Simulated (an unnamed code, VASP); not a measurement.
**One calculation of W, two programs**

INCAR

```
SYSTEM = W
ALGO     = Normal         ! electronic algorithm
EDIFF    = 1E-6           ! SCF threshold, eV
ENCUT    = 520            ! plane-wave cutoff, eV
GGA      = PE             ! functional
ISIF     = 2              ! what is computed and relaxed
ISMEAR   = -1             ! smearing method
LASPH    = .TRUE.         ! aspherical terms in the spheres
LCHARG   = .FALSE.        ! write CHGCAR
LREAL    = .FALSE.        ! projectors in reciprocal space
LWAVE    = .FALSE.        ! write WAVECAR
NBANDS   = 36             ! bands
NELM     = 60             ! most SCF steps
PREC     = Accurate       ! precision mode
SIGMA    = 0.1            ! smearing width, eV
```

Contents of KPOINTS:

```
k-points
0
G
  15 15 4
  0 0 0
```

File POSCAR:

```
W
1.0
    2.7861778685      0.0000000000      0.0000000000
   -1.3930889343      2.4129008136      0.0000000000
    0.0000000000      0.0000000000      9.8165636470
W
4
Direct
    0.0000000000      0.0000000000      1.0000000000
    0.0000000000      0.0000000000      0.5000000000
    0.3333333333      0.6666666667      0.2500000000
    0.6666666667      0.3333333333      0.7500000000
```

Input for the unnamed code:

```yaml
crystal:
  lattice:
    - [2.7861778685, 0.0, 0.0]
    - [-1.3930889343, 2.4129008136, 0.0]
    - [0.0, 0.0, 9.816563647]
  atoms:
    - { symbol: W, position: [0.0, 0.0, 1.0] }
    - { symbol: W, position: [0.0, 0.0, 0.5] }
    - { symbol: W, position: [0.3333333333, 0.6666666667, 0.25] }
    - { symbol: W, position: [0.6666666667, 0.3333333333, 0.75] }
hamiltonian:
  xc: pbe
  pseudopotentials:
    kind: paw
    paw:
      W: "pseudopotentials/W.paw"
basis:
  ecutwfc: 420
  fft_grid_basis: typed
kpoints:
  mp_grid: { grid: [15, 15, 4], shift: [0, 0, 0] }
magnetization:
  spin_polarized: false
scf:
  occupations: { method: fermi_dirac, width: 0.1 }
  lower_state_search: "off"
output:
  stress: true
```

Alike in both runs: task single point; functional PBE; k mesh 15 × 15 × 4; occupations fermi-dirac, width 0.1 eV; no spin polarisation.

```csv
,VASP,unnamed code
version,VASP 6.6.1,unnamed code
potentials or method,"VASP PAW PBE potentials, release 64 (W_sv)","plane waves (420 eV) with PAW, scalar-relativistic"
plane-wave cutoff (eV),520,420
valence electrons in the cell,56,56
```

```csv
,VASP,unnamed code,unnamed code less VASP
pressure (GPa),0.4,0.0,-0.47
"traceless stress, the component that is largest in VASP (GPa)",-0.45,-0.37,+0.080
```

The functional is the same, so the differences come from potentials, cutoffs and numerics.

Spin-orbit coupling is off throughout.

How long it took:

- unnamed code: 11 s of wall time on 1 thread of an Intel Xeon Platinum 8259CL (Skylake/Cascade Lake), started by `dft run input.yaml --threads 1 --pin off --max-ram 3584MiB --backend cpu --events-out ev --progress --plain --runs-dir out`.

Each run was timed once on a host shared with other jobs, which can slow it. A time includes anything else that the run computed. The unnamed code was a development build. These times show the scale of the cost.
